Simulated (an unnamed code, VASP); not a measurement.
Sb2Se3: VASP beside the unnamed code

INCAR

```
SYSTEM = Sb2Se3
ALGO     = Normal         ! electronic algorithm
EDIFF    = 1E-7           ! SCF threshold, eV
EDIFFG   = -0.08          ! ionic threshold
ENCUT    = 500            ! plane-wave cutoff, eV
GGA      = PE             ! functional
GGA_COMPAT= .False.      
IBRION   = 2              ! ionic algorithm
ISIF     = 3              ! what is computed and relaxed
ISMEAR   = 0              ! smearing method
LASPH    = .True.         ! aspherical terms in the spheres
LCHARG   = .False.        ! write CHGCAR
LREAL    = .False.        ! projectors in reciprocal space
LWAVE    = .False.        ! write WAVECAR
NELM     = 120            ! most SCF steps
NELMIN   = 4            
NSW      = 36             ! ionic steps
PREC     = Accurate       ! precision mode
SIGMA    = 0.15           ! smearing width, eV
```

Contents of KPOINTS:

```
k-points
0
Gamma
  3 3 1
  0 0 0
```

The input POSCAR:

```
Sb2Se3
1.0
    2.3449633600     -3.0778519900      0.0000000000
    2.3449633600      3.0778519900      0.0000000000
    0.0000000000      0.0000000000     10.5273601200
Sb Se
2 3
Direct
    0.5000000000      0.5000000000      0.5000000000
    0.0000000000      0.0000000000      0.0000000000
    0.0000000000      0.0000000000      0.7439860700
    0.0000000000      0.0000000000      0.2560139300
    0.0000000000      0.0000000000      0.5000000000
```

Input for the unnamed code:

```yaml
crystal:
  lattice:
    - [2.34496336, -3.07785199, 0.0]
    - [2.34496336, 3.07785199, 0.0]
    - [0.0, 0.0, 10.52736012]
  atoms:
    - { symbol: Sb, position: [0.5, 0.5, 0.5] }
    - { symbol: Sb, position: [0.0, 0.0, 0.0] }
    - { symbol: Se, position: [0.0, 0.0, 0.74398607] }
    - { symbol: Se, position: [0.0, 0.0, 0.25601393] }
    - { symbol: Se, position: [0.0, 0.0, 0.5] }
basis:
  ecutwfc: 420
kpoints:
  mp_grid: { grid: [3, 3, 1] }
hamiltonian:
  xc: pbe
scf:
  occupations: { method: gaussian, width: 0.15 }
  lower_state_search: "off"
output:
  forces: true
  stress: true
  eigenvalues: true
relax:
  adjacent_minimum: "off"
  f_tol: 0.08
  max_steps: 16
  cell: { stress_tol: 0.8 }
```

Alike in both runs: task relaxation of cell and atoms; functional PBE; k mesh 3 × 3 × 1; occupations gaussian, width 0.15 eV; no spin polarisation.

|  | VASP | unnamed code |
| --- | --- | --- |
| version | VASP 6.6.1 | unnamed code |
| potentials or method | VASP PAW PBE potentials, release 64 (Sb, Se), cutoff 500 eV | scalar-relativistic, plane waves, PAW |
| valence electrons in the cell | 28 | 78 |

|  | VASP | unnamed code | unnamed code less VASP |
| --- | --- | --- | --- |
| relaxed volume (Å³/atom) | 35.60 | 41.34 | +5.746 |
| relaxed length of the cell vector where the two differ most in proportion (Å) | 3.722 | 4.051 | +0.3291 |

One of these differences is far larger than is usual between the two programs; its cause wasn't traced. VASP's potentials hold 28 valence electrons a cell and the unnamed code's 78, so a difference there can come from the potentials and not from the codes.

The k mesh is coarse, so the values compare programs but aren't converged. Spin-orbit coupling is off throughout. Noted on VASP's run: the volume moved by over 15 %.

Time and hardware:

|  | VASP | unnamed code |
| --- | --- | --- |
| wall time | not given | 15 s |
| run on | 1 core | 1 thread |
| processor | Intel Xeon Platinum 8559C (Emerald Rapids) | Intel Xeon 6975P-C (Granite Rapids) |
| launch command | `mpirun -np 1 vasp_std > vasp.out` | `dft run input.yaml --threads 1 --pin off --max-ram 2560MiB --backend cpu --events-out ev --progress --plain --runs-dir out` |

Each time is that of a single run on a shared host, so it is rough. The unnamed code's time covers its whole relaxation, of 10 steps. The unnamed code was a development build. These times show the scale of the cost.
